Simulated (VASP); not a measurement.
Set up this calculation in VASP 6.6.1, as the native input.

```
Task                   : single point
Functional             : PBE
Potentials or basis    : VASP PAW PBE potentials, release 64 (Ti_sv, C)
Cutoff                 : 600 eV
k mesh                 : 14 × 14 × 14
Occupations            : gaussian, width 0.1 eV
Spin                   : no spin polarisation
Dipole correction      : no
Further INCAR settings : ALGO = Normal; EDIFF = 1e-06; NBANDS = 15
```

The structure of TiC lies in POSCAR:

```
TiC
1.0
    0.0000000000      2.1593000000      2.1593000000
    2.1593000000      0.0000000000      2.1593000000
    2.1593000000      2.1593000000      0.0000000000
Ti C
1 1
Direct
    0.0000000000      0.0000000000      0.0000000000
    0.5000000000      0.5000000000      0.5000000000
```

The input as run:

INCAR

```
SYSTEM = TiC
  PREC = Accurate
  ENCUT = 600
  EDIFF = 1E-6
  ISMEAR = 0
  SIGMA = 0.1
  LREAL = .False.
  LASPH = .True.
  NELM = 120
  ALGO = Normal
  ISIF = 2
  LWAVE = .False.
  LCHARG = .False.
  GGA = PE
  NBANDS = 15
  GGA_COMPAT = .False.
```

KPOINTS

```
regular mesh
0
Gamma
  14 14 14
  0 0 0
```

Potentials or basis: VASP PAW PBE potentials, release 64 (Ti_sv, C).

Command:

```console
$ cat potpaw_PBE.64/Ti_sv/POTCAR potpaw_PBE.64/C/POTCAR > POTCAR
$ mpirun -np 1 vasp_std > vasp.out
```

It gave:

The pressure is 2.6 GPa and the band gap on the k mesh is zero (bands 8 and 9 overlap by 1.10 eV).

Wall time 31 s on 1 thread of Intel(R) Xeon(R) Processor (Emerald Rapids), on a shared host, peak memory 0.16 GiB.
